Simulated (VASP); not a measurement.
ZnSn2N2: relaxation of the atoms with PBE

Crystal: ZnSn2N2.

```
Sn Zn N
1.0
     3.35233    0.00000    0.00000
     0.00000    3.35233    0.00000
     0.00000    0.00000    7.90292
Sn Zn N
2 1 2
Direct
  0.50000 0.50000 0.30583
  0.50000 0.50000 0.69417
  0.00000 0.00000 0.00000
  0.00000 0.50000 0.85419
  0.50000 0.00000 0.14581
```

```yaml
Program: VASP 6.6.1
Task: relaxation of the atoms
Functional: PBE
Potentials_or_basis: VASP PAW PBE potentials, release 64 (Sn_d, Zn, N)
Cutoff: 520 eV
k_mesh: 7 × 7 × 3
Occupations: fermi-dirac, width 0.05 eV
Spin: no spin polarisation
Dipole_correction: no
Further_INCAR_settings: ALGO = Normal; EDIFF = 1e-07; IBRION = 2; EDIFFG = -0.01; NSW = 60
```

- Energy gained by relaxing: 0.5 meV/atom
- Ionic steps: 5
- Pressure after relaxing: 1.3 GPa
- Largest force after relaxing: 0.007 eV/Å
- Band gap on the k mesh: zero (bands 25 and 26 overlap by 1.35 eV)

Forces on the atoms (eV/Å):
```
Sn   0.000  0.000 -0.007
Sn   0.000  0.000  0.007
Zn   0.000  0.000  0.000
N    0.000  0.000  0.006
N    0.000  0.000 -0.006
```

Stress tensor (GPa, compression positive):
```
0.84 0.00 0.00
0.00 0.84 0.00
0.00 0.00 2.17
```

Step by step:
| step | energy change (eV) | largest force (eV/Å) | pressure (GPa) |
| --- | --- | --- | --- |
| 1 | 0.0000 | 0.1960 | 1.77 |
| 2 | -0.0019 | 0.0776 | 1.39 |
| 3 | -0.0020 | 0.0549 | 1.45 |
| 4 | -0.0023 | 0.0394 | 1.40 |
| 5 | -0.0025 | 0.0075 | 1.29 |

Final structure:
```
Sn Zn N
1.0
     3.35233    0.00000    0.00000
     0.00000    3.35233    0.00000
     0.00000    0.00000    7.90292
Sn Zn N
2 1 2
Direct
  0.50000 0.50000 0.30781
  0.50000 0.50000 0.69219
  0.00000 0.00000 0.00000
  0.00000 0.50000 0.85354
  0.50000 0.00000 0.14646
```

Levels at points of the mesh, in eV from the Fermi level:
```tsv
k point	band 22	band 23	band 24	band 25	band 26	band 27	band 28	band 29
(0.00, 0.00, 0.00)	-2.84	-1.21	-1.21	0.36	0.68	3.27	5.37	5.37
```

Wall time 4 min on 1 thread of Intel(R) Xeon(R) Processor (Emerald Rapids) (shared host), peak memory 0.24 GiB.

Caveat: spin-orbit coupling is left out, which moves the levels of the heavy elements.
